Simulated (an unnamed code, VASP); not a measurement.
# One calculation of Sr2Ge2As, two programs

The input INCAR:

```
ALGO = Normal
EDIFF = 1E-6
EDIFFG = -0.04
ENCUT = 600
GGA = PE
IBRION = 2
ISIF = 3
ISMEAR = 0
LASPH = True
LCHARG = False
LREAL = False
LWAVE = False
NELM = 80
NSW = 90
PREC = Accurate
SIGMA = 0.1
```

KPOINTS

```
k-points
0
Gamma
  6 6 4
```

POSCAR

```
Sr2Ge2As
1.0
    4.7121713200      0.0000000000      0.0000000000
   -2.3560856600      4.0808600700      0.0000000000
    0.0000000000      0.0000000000      6.2539783900
Sr Ge As
2 2 1
Direct
    0.3333333300      0.6666666700      0.8144244800
    0.6666666700      0.3333333300      0.1855755200
    0.0000000000      0.0000000000      0.1715468500
    0.0000000000      0.0000000000      0.8284531500
    0.0000000000      0.0000000000      0.5000000000
```

Input for the unnamed code:

```yaml
crystal:
  lattice:
    - [4.71217132, 0.0, 0.0]
    - [-2.35608566, 4.08086007, 0.0]
    - [0.0, 0.0, 6.25397839]
  atoms:
    - { symbol: Sr, position: [0.33333333, 0.66666667, 0.81442448] }
    - { symbol: Sr, position: [0.66666667, 0.33333333, 0.18557552] }
    - { symbol: Ge, position: [0.0, 0.0, 0.17154685] }
    - { symbol: Ge, position: [0.0, 0.0, 0.82845315] }
    - { symbol: As, position: [0.0, 0.0, 0.5] }
basis:
  ecutwfc: 420
kpoints:
  mp_grid: { grid: [6, 6, 4] }
hamiltonian:
  xc: pbe
scf:
  occupations: { method: gaussian, width: 0.1 }
  lower_state_search: "off"
output:
  forces: true
  stress: true
  eigenvalues: true
relax:
  adjacent_minimum: "off"
  f_tol: 0.04
  max_steps: 70
  cell: { stress_tol: 0.4 }
```

Alike in both runs: task relaxation of cell and atoms; functional PBE; k mesh 6 × 6 × 4; occupations gaussian, width 0.1 eV; no spin polarisation.

|  | VASP | unnamed code |
| --- | --- | --- |
| version | VASP 6.6.1 | unnamed code |
| potentials or method | VASP PAW PBE potentials, release 64 (Sr_sv, Ge_d, As) | scalar-relativistic, plane waves, PAW |
| plane-wave cutoff (eV) | 600 | 420 |
| valence electrons in the cell | 53 | 63 |

The unnamed code gave:

* gap on the k mesh at the Fermi level, each at its own relaxed structure (eV): none
* relaxed volume (Å³/atom): 34.83
* relaxed length of the cell vector where the two differ most in proportion (Å): 5.031

Problem. Estimate VASP's values.

Solution. gap on the k mesh at the Fermi level, each at its own relaxed structure (eV): none; relaxed volume (Å³/atom): 34.73; relaxed length of the cell vector where the two differ most in proportion (Å): 5.025.

A gap of «none» marks a metal or a gap that the smearing closes. VASP's potentials hold 53 valence electrons a cell and the unnamed code's 63, so a difference there can come from the potentials and not from the codes.

Noted on VASP's run: the volume moved by over 15 %.

Cost of the runs:

- unnamed code: 151 s of wall time on 1 thread of an Intel Xeon Platinum 8259CL (Skylake/Cascade Lake), started by `dft run input.yaml --threads 1 --pin off --max-ram 2560MiB --backend cpu --events-out ev --progress --plain --runs-dir out`.

Each time is that of a single run on a shared host, so it is rough. The unnamed code's time covers its whole relaxation, of 13 steps. The unnamed code was a development build.
